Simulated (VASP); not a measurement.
Input of a VASP 6.6.1 run:

Contents of INCAR:

```
SYSTEM = Li16Nb16CuO48
  PREC = Accurate
  ENCUT = 520
  EDIFF = 1E-7
  ISMEAR = -1
  SIGMA = 0.01
  LREAL = Auto
  LASPH = .TRUE.
  NELM = 100
  ALGO = Normal
  ISIF = 2
  LWAVE = .FALSE.
  LCHARG = .TRUE.
  GGA = PE
  LELF = .TRUE.
  LVHAR = .TRUE.
  NBANDS = 324
  NELECT = 554.0
```

The input KPOINTS:

```
Automatic mesh
0
G
  1 1 1
  0 0 0
```

File POSCAR:

```
Li16Nb16CuO48
1.0
    5.1899002700      2.9963903200      9.3444465000
   -5.1899002700      2.9963903200      9.3444465000
    0.0000000000     -5.9927806400      9.3444465000
Li Nb O Cu
16 16 48 1
Direct
    0.3040207424      0.4025860275      0.3518531400
    0.1218725878      0.1053493416      0.1008370948
    0.3635087311      0.3549511486      0.8575365156
    0.1085775080      0.1158934482      0.6082863398
    0.3629088977      0.8599508187      0.3584422901
    0.1100516652      0.6075302035      0.1118429667
    0.3549395815      0.8567553900      0.8686892439
    0.1135077030      0.6087073921      0.6039332219
    0.8656473239      0.3650496506      0.3614890368
    0.6117210660      0.0967419988      0.1024218817
    0.8624960069      0.3554334695      0.8592500548
    0.6116334496      0.1118415721      0.6054147098
    0.8639910680      0.8628656129      0.3537090326
    0.6112485280      0.6076405588      0.1152610954
    0.8592115070      0.8587392436      0.8625168031
    0.6071761319      0.6031109285      0.6109108029
    0.5008871112      0.4982198153      0.4985265610
    0.2495639064      0.2475650241      0.2486023442
    0.5036452832      0.4983004792      0.9985237143
    0.2503261083      0.2502877646      0.7456834867
    0.5001655315      0.9804522172      0.5204710263
    0.2502904796      0.7544753124      0.2469268578
    0.5017031885      0.9985400959      0.9970168798
    0.2510124508      0.7466233231      0.7512946737
    0.9896759617      0.5055063497      0.5035800551
    0.7798190245      0.2490057417      0.2444191868
    1.0079659148      0.5000075991      0.9944585991
    0.7494064956      0.2483600661      0.7504207708
    1.0026178879      0.9953059940      0.5065885041
    0.7524042756      0.7483436966      0.2475017502
    1.0008479388      0.9984937510      0.9992847136
    0.7538071333      0.7474222322      0.7509771188
    0.1359899923      0.3302083680      0.4426521532
    0.3225403207      0.4440586481      0.1424158134
    0.4375704438      0.1221335539      0.3324264244
    0.1953810788      0.0708158721      0.3934365545
    0.3903356377      0.1946654037      0.0698454495
    0.0720808238      0.3923769593      0.1940955084
    0.1420722964      0.3207518377      0.9435507646
    0.3221480140      0.4436538170      0.6393079313
    0.4462797705      0.1387962126      0.8201810324
    0.1970701911      0.0707431008      0.8879876430
    0.3908082097      0.1928676046      0.5700962149
    0.0700453841      0.3914962624      0.6936317498
    0.1408860783      0.8225238394      0.4465571681
    0.3221039281      0.9452873867      0.1410667464
    0.4443243271      0.6411217503      0.3217081077
    0.1842706059      0.5829123702      0.3930463644
    0.3878267632      0.6955430808      0.0721583084
    0.0716433844      0.8960145240      0.1923120266
    0.1394973726      0.8189343207      0.9476901942
    0.3154142384      0.9420095159      0.6481883117
    0.4453814292      0.6395233100      0.8217709532
    0.1977357622      0.5670925707      0.8921054406
    0.3898693736      0.6943497909      0.5729828966
    0.0704189583      0.8881497005      0.6970932362
    0.6429388121      0.3211484282      0.4444180147
    0.8269141638      0.4486084357      0.1420501802
    0.9562782293      0.1424728034      0.3172039947
    0.7073528130      0.0708958816      0.3880281951
    0.8987881174      0.1970528604      0.0665938438
    0.5915615010      0.4081412134      0.1739907730
    0.6404921256      0.3183485558      0.9466670444
    0.8153620561      0.4467721217      0.6426511939
    0.9448547633      0.1410240954      0.8215011022
    0.6954468401      0.0689245890      0.8911431057
    0.8920578407      0.1961529462      0.5714764937
    0.5713174941      0.3892070582      0.6954503629
    0.6396563087      0.8151758664      0.4512244330
    0.8201219312      0.9470908450      0.1419528442
    0.9429288506      0.6438051836      0.3203864142
    0.6953880717      0.5714754787      0.3895998902
    0.8924856285      0.6969758986      0.0685231379
    0.5733524488      0.8902072850      0.1937905438
    0.6416053333      0.8181794393      0.9460469693
    0.8205569988      0.9486598457      0.6387028755
    0.9463360490      0.6413910756      0.8187787075
    0.6985592774      0.5724385495      0.8805234001
    0.8874792802      0.7003151827      0.5687758594
    0.5682365189      0.8902565796      0.6992357728
    0.5538610014      0.2249117131      0.2814167787
```

Potentials or basis: VASP PAW PBE potentials, release 64 (Li_sv, Nb_sv, O, Cu).

Launch:

```sh
$ cat potpaw_PBE.64/Li_sv/POTCAR potpaw_PBE.64/Nb_sv/POTCAR potpaw_PBE.64/O/POTCAR potpaw_PBE.64/Cu/POTCAR > POTCAR
$ mpirun -np 1 vasp_gam > vasp.out
```

Problem. What does it give for the largest force?

Solution. 0.333 eV/Å.

Forces on the atoms (eV/Å):
```
Li   0.177 -0.112  0.076
Li  -0.002  0.004 -0.005
Li  -0.004  0.005 -0.010
Li  -0.001 -0.002  0.002
Li   0.000  0.003 -0.006
Li  -0.004 -0.007  0.021
Li  -0.004 -0.005 -0.005
Li   0.002 -0.005 -0.006
Li  -0.009 -0.002  0.012
Li   0.009  0.019 -0.062
Li  -0.008  0.000  0.000
Li  -0.006  0.011 -0.010
Li  -0.009 -0.006 -0.002
Li  -0.002  0.005  0.000
Li  -0.006  0.002 -0.002
Li  -0.006  0.002  0.007
Nb  -0.006  0.011  0.019
Nb   0.013  0.007  0.057
Nb  -0.020  0.002  0.047
Nb   0.000  0.008  0.027
Nb  -0.025 -0.012  0.054
Nb  -0.005 -0.012  0.035
Nb  -0.010  0.007  0.029
Nb  -0.028  0.006  0.046
Nb  -0.009  0.005  0.026
Nb  -0.011  0.013  0.079
Nb   0.007  0.010  0.050
Nb  -0.028  0.016  0.047
Nb  -0.001  0.013  0.031
Nb   0.002 -0.011  0.041
Nb  -0.013 -0.002  0.021
Nb   0.002 -0.026  0.057
O   -0.002 -0.022 -0.034
O    0.009 -0.044  0.014
O   -0.024 -0.082 -0.127
O   -0.016 -0.023 -0.021
O   -0.005 -0.001 -0.021
O   -0.027  0.016 -0.011
O   -0.001  0.006 -0.016
O    0.006 -0.002 -0.009
O   -0.010 -0.002 -0.017
O   -0.014  0.000  0.001
O   -0.008  0.023 -0.033
O    0.003  0.009  0.001
O    0.002  0.006 -0.026
O    0.011 -0.004 -0.019
O   -0.005 -0.013 -0.008
O   -0.004 -0.002 -0.006
O    0.015  0.005 -0.008
O    0.008  0.001 -0.001
O   -0.006  0.004 -0.012
O    0.014 -0.024 -0.011
O   -0.005 -0.024 -0.007
O   -0.012 -0.026 -0.016
O    0.003 -0.010  0.003
O    0.007  0.002 -0.002
O    0.000  0.009 -0.007
O    0.001 -0.008 -0.003
O   -0.001 -0.015  0.000
O    0.021 -0.010  0.032
O    0.010 -0.009  0.020
O   -0.029  0.065  0.050
O   -0.008  0.011 -0.014
O    0.010 -0.002 -0.014
O   -0.011 -0.013 -0.002
O   -0.017 -0.014 -0.012
O    0.006 -0.011 -0.008
O    0.000  0.008 -0.001
O   -0.014  0.013 -0.001
O   -0.009  0.000 -0.008
O   -0.015 -0.004 -0.012
O   -0.024 -0.004  0.005
O   -0.005 -0.004  0.000
O   -0.007  0.015 -0.010
O    0.001  0.018 -0.020
O    0.005 -0.006 -0.015
O   -0.026  0.000 -0.022
O   -0.015  0.005 -0.016
O    0.023  0.008 -0.012
O   -0.004  0.011 -0.010
Cu   0.173  0.193 -0.209
```

Caveat: the k points lie up to 0.73 Å⁻¹ apart; the cell carries a net charge on a neutralising background, which shifts energy and pressure.

The PBE single point behind this (81 atoms in its input) took 52 min on one MPI rank of AMD EPYC 7571. The host was shared with other jobs, which can slow a run.
